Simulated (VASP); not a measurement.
# YN (Fm-3m) in VASP: single point with HSE06

Aim: the single point of YN with HSE06.

Everything below comes from runs of VASP 6.6.1. Logs are shortened: lines on timing, memory, paths and dates and some standing lists are left out, and cuts for length are marked.

### Step 1. The cell of the first run

Symmetry: Fm-3m, No. 225, cubic system. Conventional cell: a = 4.896 Å, b = 4.896 Å, c = 4.896 Å, α = 90.00°, β = 90.00°, γ = 90.00°. Within 3.2 Å of Y (site symmetry m-3m) lie 6 N at 2.45 Å. N (site symmetry m-3m) has 6 Y at 2.45 Å within 3.2 Å.

### Step 2. Single point, HSE06

Contents of POSCAR:

```
YN
1.0
    0.0000000000      2.4480447800      2.4480447800
    2.4480447800      0.0000000000      2.4480447800
    2.4480447800      2.4480447800      0.0000000000
Y N
1 1
Direct
    0.0000000000      0.0000000000      0.0000000000
    0.5000000000      0.5000000000      0.5000000000
```

Contents of INCAR.step1:

```
SYSTEM = YN
ALGO     = Normal         ! electronic algorithm
EDIFF    = 1E-5           ! SCF threshold, eV
ENCUT    = 520            ! plane-wave cutoff, eV
GGA      = PE             ! functional
GGA_COMPAT= .FALSE.      
ISIF     = 2              ! what is computed and relaxed
ISMEAR   = -1             ! smearing method
KPAR     = 4            
LASPH    = .TRUE.         ! aspherical terms in the spheres
LCHARG   = .FALSE.        ! write CHGCAR
LREAL    = .FALSE.        ! projectors in reciprocal space
LWAVE    = .TRUE.         ! write WAVECAR
NBANDS   = 15             ! bands
NELM     = 120            ! most SCF steps
PREC     = Accurate       ! precision mode
SIGMA    = 0.1            ! smearing width, eV
```

Contents of INCAR.step2:

```
SYSTEM = YN
ALGO     = Normal         ! electronic algorithm
EDIFF    = 1E-6           ! SCF threshold, eV
ENCUT    = 520            ! plane-wave cutoff, eV
GGA      = PE             ! functional
GGA_COMPAT= .FALSE.      
HFSCREEN = 0.2079         ! screening, 1/A
ISIF     = 2              ! what is computed and relaxed
ISMEAR   = -1             ! smearing method
ISTART   = 1            
KPAR     = 4            
LASPH    = .TRUE.         ! aspherical terms in the spheres
LCHARG   = .FALSE.        ! write CHGCAR
LHFCALC  = .TRUE.         ! exact exchange
LREAL    = .FALSE.        ! projectors in reciprocal space
LWAVE    = .FALSE.        ! write WAVECAR
NBANDS   = 15             ! bands
NELM     = 120            ! most SCF steps
PREC     = Accurate       ! precision mode
PRECFOCK = Normal       
SIGMA    = 0.1            ! smearing width, eV
```

Contents of KPOINTS:

```
k-points
0
G
  8 8 8
  0 0 0
```

Potentials or basis: VASP PAW PBE potentials, release 64 (Y_sv, N).

Run with:

```bash
cat potpaw_PBE.64/Y_sv/POTCAR potpaw_PBE.64/N/POTCAR > POTCAR
cp INCAR.step1 INCAR
mpirun -np 4 vasp_std > vasp.out
cp INCAR.step2 INCAR
mpirun -np 4 vasp_std > vasp.out
```

OUTCAR:

```text
SYSTEM = YN
   EDIFF = 1E-6
   ENCUT = 520
   GGA = PE
   HFSCREEN = 0.2079
   ISIF = 2
   ISMEAR = -1
   ISTART = 1
   LASPH = .TRUE.
   LHFCALC = .TRUE.
   LREAL = .FALSE.
   NELM = 120
   PREC = Accurate
   PRECFOCK = Normal

 ion  position               nearest neighbor table
   1  0.000  0.000  0.000-   2 2.45   2 2.45   2 2.45   2 2.45   2 2.45   2 2.45
   2  0.500  0.500  0.500-   1 2.45   1 2.45   1 2.45   1 2.45   1 2.45   1 2.45

  LATTYP: Found a face centered cubic cell.
 ALAT       =     4.8960895600

  Lattice vectors:

 A1 = (   0.0000000000,   2.4480447800,   2.4480447800)
 A2 = (   2.4480447800,   0.0000000000,   2.4480447800)
 A3 = (   2.4480447800,   2.4480447800,   0.0000000000)

Analysis of symmetry for initial positions (statically):
=====================================================================
 Subroutine PRICEL returns:
 Original cell was already a primitive cell.

 Routine SETGRP: Setting up the symmetry group for a
 face centered cubic supercell.

 Subroutine GETGRP returns: Found 48 space group operations
 (whereof 48 operations were pure point group operations)
 out of a pool of 48 trial point group operations.

The static configuration has the point symmetry O_h .

Analysis of symmetry for dynamics (positions and initial velocities):
=====================================================================
 Subroutine PRICEL returns:
 Original cell was already a primitive cell.

 Routine SETGRP: Setting up the symmetry group for a
 face centered cubic supercell.

 Subroutine GETGRP returns: Found 48 space group operations
 (whereof 48 operations were pure point group operations)
 out of a pool of 48 trial point group operations.

The dynamic configuration has the point symmetry O_h .

 Subroutine INISYM returns: Found 48 space group operations
 (whereof 48 operations are pure point group operations),
 and found     1 'primitive' translations

----------------------------------------------------------------------------------------

                                     Primitive cell

  volume of cell :      29.3419

  direct lattice vectors                    reciprocal lattice vectors
     0.000000000  2.448044780  2.448044780    -0.204244630  0.204244630  0.204244630
     2.448044780  0.000000000  2.448044780     0.204244630 -0.204244630  0.204244630
     2.448044780  2.448044780  0.000000000     0.204244630  0.204244630 -0.204244630

  length of vectors
     3.462058129  3.462058129  3.462058129     0.353762076  0.353762076  0.353762076

  position of ions in fractional coordinates (direct lattice)
     0.000000000  0.000000000  0.000000000
     0.500000000  0.500000000  0.500000000

  ion indices of the primitive-cell ions
   primitive index   ion index
                 1           1
                 2           2

----------------------------------------------------------------------------------------

 KPOINTS: k-points

Automatic generation of k-mesh.
 Grid dimensions read from file:
 generate k-points for:    8    8    8

 Generating k-lattice:

  Cartesian coordinates                     Fractional coordinates (reciprocal lattice)
    -0.025530579  0.025530579  0.025530579     0.125000000  0.000000000  0.000000000
     0.025530579 -0.025530579  0.025530579     0.000000000  0.125000000  0.000000000
     0.025530579  0.025530579 -0.025530579     0.000000000  0.000000000  0.125000000

  Length of vectors
     0.044220260  0.044220260  0.044220260

  Shift w.r.t. Gamma in fractional coordinates (k-lattice)
     0.000000000  0.000000000  0.000000000

 Subroutine IBZKPT returns following result:
 ===========================================

 Found     29 irreducible k-points:

 Following reciprocal coordinates:
            Coordinates               Weight
  0.000000  0.000000  0.000000      1.000000
  0.125000  0.000000  0.000000      8.000000
  0.250000  0.000000  0.000000      8.000000
  0.375000  0.000000  0.000000      8.000000
  0.500000  0.000000  0.000000      4.000000
  0.125000  0.125000  0.000000      6.000000
[... 16 lines left out ...]
  0.500000  0.250000  0.125000     48.000000
 -0.375000  0.250000  0.125000     24.000000
 [... further k-points ...]
   k-points           NKPTS =     29   k-points in BZ     NKDIM =    512   number of bands    NBANDS=     15
   number of dos      NEDOS =    301   number of ions     NIONS =      2
   total plane-waves  NPLWV =  21952
   dimension x,y,z NGX =    28 NGY =   28 NGZ =   28
   dimension x,y,z NGXF=    56 NGYF=   56 NGZF=   56
   ions per type =               1   1
   NGX,Y,Z   is equivalent  to a cutoff of  13.45, 13.45, 13.45 a.u.
   NGXF,Y,Z  is equivalent  to a cutoff of  26.89, 26.89, 26.89 a.u.
 SYSTEM =  YN
   PREC   = accura    normal or accurate (medium, high low for compatibility)
   ISTART =      1    job   : 0-new  1-cont  2-samecut
   ICHARG =      0    charge: 1-file 2-atom 10-const
   ISPIN  =      1    spin polarized calculation?
   LNONCOLLINEAR =      F non collinear calculations
   LSORBIT =      F    spin-orbit coupling
   LASPH  =      T    aspherical Exc in radial PAW
   ENCUT  =  520.0 eV  38.22 Ry    6.18 a.u.   6.44  6.44  6.44*2*pi/ulx,y,z
   NELM   =    120;   NELMIN=  2; NELMDL=  0     # of ELM steps
   EDIFF  = 0.1E-05   stopping-criterion for ELM
   LREAL  =      F    real-space projection
   EDIFFG = 0.1E-04   stopping-criterion for IOM
   NSW    =      0    number of steps for IOM
   IBRION =     -1    ionic relax: 0-MD 1-quasi-New 2-CG
   NFREE  =      0    steps in history (QN), initial steepest desc. (CG)
   ISIF   =      2    stress and relaxation
   ISYM   =      3    0-nonsym 1-usesym 2-fastsym
   POTIM  = 0.5000    time-step for ionic-motion
   TEBEG  =    0.0;   TEEND  =   0.0 temperature during run
   PSTRESS=    0.0 pullay stress
   NELECT =      16.0000    total number of electrons
   NUPDOWN=      -1.0000    fix difference up-down
   EMIN   =  10.00;   EMAX   =-10.00  energy-range for DOS
   EFERMI =   0.00;   METHOD = LEGACY
   ISMEAR =    -1;   SIGMA  =   0.10  broadening in eV -4-tet -1-fermi 0-gaus
   EFERMI_NEDOS =   21; number of points for ismear=-14 and -15
   IALGO  =     38    algorithm
   IMIX   =      1    mixing-type and parameters
     AMIX     =   0.40;   BMIX     =  1.00
     AMIX_MAG =   1.60;   BMIX_MAG =  1.00
  volume/ion in A,a.u.               =      14.67        99.00
  Fermi-wavevector in a.u.,A,eV,Ry     =   1.337474  2.527460 24.338614  1.788838
  Thomas-Fermi vector in A             =   2.466020
   LORBIT       =      0    0 simple, 1 ext, 2 COOP (PROOUT), +10 PAW based schemes
   GGA     = PE    functional components
   LHFCALC =     T    Hartree Fock is set to
   PRECFOCK=normal    Normal, Fast or Accurate (Low or Medium for compatibility)
   ENCUT4O =  -1.0   cutoff for four orbital integrals eV
   NKREDX  =     1    reduce k-point grid by
   NKREDY  =     1    reduce k-point grid by
   NKREDZ  =     1    reduce k-point grid by
   AEXX    =    0.2500 exact exchange contribution
   HFSCREEN=    0.2079 screening length (either q_TF or 0.3 A-1)
   HFSCREENC=   0.2079 screening length for correlation (either q_TF or 0.3 A-1)
   ENCUTFOCK=  -1.0 apply spherical cutoff to Coloumb kernel
   IVDW    =     0    specifies the selected vdW correction
   LEPSILON=     F    determine dielectric tensor
   LRPA    =     F    only Hartree local field effects (RPA)
 non-spin polarized calculation
  energy-cutoff  :      520.00
  volume of cell :       29.34
 maximum number of plane-waves:       817
 NGX is ok and might be reduce to    28

 number of electron      16.0000002 magnetization

 Free energy of the ion-electron system (eV)
  ---------------------------------------------------
  ext. energy  EPLUGINS =         0.00000000
  ---------------------------------------------------
  free energy    TOTEN  =       -21.28434588 eV

  energy without entropy =      -21.28426326  energy(sigma->0) =      -21.28430457

 E-fermi :   4.0733     XC(G=0):  -9.2385

 val. band max:        3.5144676401   @ k =   0.0000   0.0000   0.0000
 cond. band min:       4.6100418041   @ k =   0.5000   0.5000   0.0000
 fundamental gap:      1.0955741641
 Fermi energy:         4.0732531047

 k-point     1 :       0.0000    0.0000    0.0000
  band No.  band energies     occupation
      1     -40.0733      2.00000
      2     -18.3556      2.00000
      3     -18.3556      2.00000
      4     -18.3556      2.00000
      5     -10.8802      2.00000
      6       3.5145      1.99254
      7       3.5145      1.99254
      8       3.5145      1.99254
      9       7.8215      0.00000
     10       7.8215      0.00000
     11       7.8215      0.00000
     12       8.7437      0.00000
     13       9.8127      0.00000
     14       9.8127      0.00000
     15      15.5430      0.00000

 k-point     2 :       0.1250    0.0000    0.0000
  band No.  band energies     occupation
      1     -40.0550      2.00000
      2     -18.5655      2.00000
      3     -18.3675      2.00000
      4     -18.3675      2.00000
      5     -10.5809      2.00000
      6       2.5554      2.00000
      7       2.9918      1.99996
      8       2.9918      1.99996
      9       7.9077      0.00000
     10       8.2211      0.00000
     11       8.2211      0.00000
     12       9.6574      0.00000
     13      10.6236      0.00000
     14      10.6236      0.00000
     15      16.5814      0.00000

 k-point     3 :       0.2500    0.0000    0.0000
  band No.  band energies     occupation
      1     -40.0106      2.00000
      2     -19.0245      2.00000
      3     -18.3959      2.00000
      4     -18.3959      2.00000
      5      -9.8843      2.00000
      6       0.8763      2.00000
      7       2.0462      2.00000
      8       2.0462      2.00000
      9       8.3142      0.00000
     10       9.2591      0.00000
     11       9.2591      0.00000
     12      11.3303      0.00000
     13      12.4344      0.00000
     14      12.4344      0.00000
     15      18.6078      0.00000
[... 343 lines left out ...]
 k-point    23 :       0.5000    0.2500    0.1250
  band No.  band energies     occupation
      1     -39.9420      2.00000
      2     -19.2904      2.00000
      3     -18.6948      2.00000
      4     -18.5035      2.00000
      5      -9.4870      2.00000
      6       0.0961      2.00000
      7       1.4361      2.00000
      8       1.8935      2.00000
      9       7.9882      0.00000
     10      10.8596      0.00000
     11      11.3070      0.00000
     12      12.0848      0.00000
     13      14.0067      0.00000
     14      15.5863      0.00000
     15      18.1225      0.00000

 k-point    24 :      -0.3750    0.2500    0.1250
  band No.  band energies     occupation
      1     -39.9270      2.00000
      2     -19.3745      2.00000
      3     -18.7189      2.00000
      4     -18.5373      2.00000
      5      -9.3808      2.00000
      6      -0.0126      2.00000
      7       1.4580      2.00000
      8       1.4726      2.00000
      9       9.2375      0.00000
     10       9.6390      0.00000
     11      11.8657      0.00000
     12      12.9873      0.00000
     13      14.6733      0.00000
     14      15.8779      0.00000
     15      17.7032      0.00000

 [... further k-points ...]
[... 5 lines left out ...]
  --------------------------------------------------------------------------------------
  -------------------------------------------------------------------------------------
  Total       -0.3375119     -0.3375119     -0.3375119      0.0000000     -0.0000000     -0.0000000
  in kB      -18.4294191    -18.4294191    -18.4294191      0.0000000     -0.0000000     -0.0000000
  external PRESSURE =     -18.4294191 kB  Pullay stress =       0.0000000 kB

 VOLUME and BASIS-vectors are now :
 -----------------------------------------------------------------------------
  energy-cutoff  :      520.00
  volume of cell :       29.34
      direct lattice vectors                 reciprocal lattice vectors
     0.000000000  2.448044780  2.448044780    -0.204244630  0.204244630  0.204244630
     2.448044780  0.000000000  2.448044780     0.204244630 -0.204244630  0.204244630
     2.448044780  2.448044780  0.000000000     0.204244630  0.204244630 -0.204244630

 POSITION                                       TOTAL-FORCE (eV/Angst)
 -----------------------------------------------------------------------------------
      0.00000      0.00000      0.00000         0.000000     -0.000000      0.000000
      2.44804      2.44804      2.44804        -0.000000      0.000000     -0.000000
 -----------------------------------------------------------------------------------
    total drift:                               -0.000002     -0.000003     -0.000003

  FREE ENERGIE OF THE ION-ELECTRON SYSTEM (eV)
  ---------------------------------------------------
  free  energy   TOTEN  =       -21.2843458827 eV

  energy  without entropy=      -21.2842632583  energy(sigma->0) =      -21.28430457
```

Wall time 33 min (4 MPI ranks of AMD EPYC 7R13 (Zen 3), shared host); peak memory 0.27 GiB.

What came out:

- Free energy: -21.2843 eV
- Pressure: -1.8 GPa
- Band gap on the k mesh: 1.10 eV (least direct gap 1.56 eV)

Levels at points of the mesh, in eV from the valence-band top:
```tsv
k point	band 5	band 6	band 7	band 8	band 9	band 10	band 11	band 12
(0.00, 0.00, 0.00)	-14.39	0.00	0.00	0.00	4.31	4.31	4.31	5.23
(0.50, 0.00, 0.00)	-12.42	-4.49	-2.45	-2.45	7.13	7.75	7.83	7.83
(0.50, 0.50, 0.00)	-13.89	-1.79	-0.47	-0.47	1.10	8.16	8.60	9.43
```

Caveat: the PAW data sets were made with another functional, which shifts forces and pressure a little. A k mesh can miss the band edges.
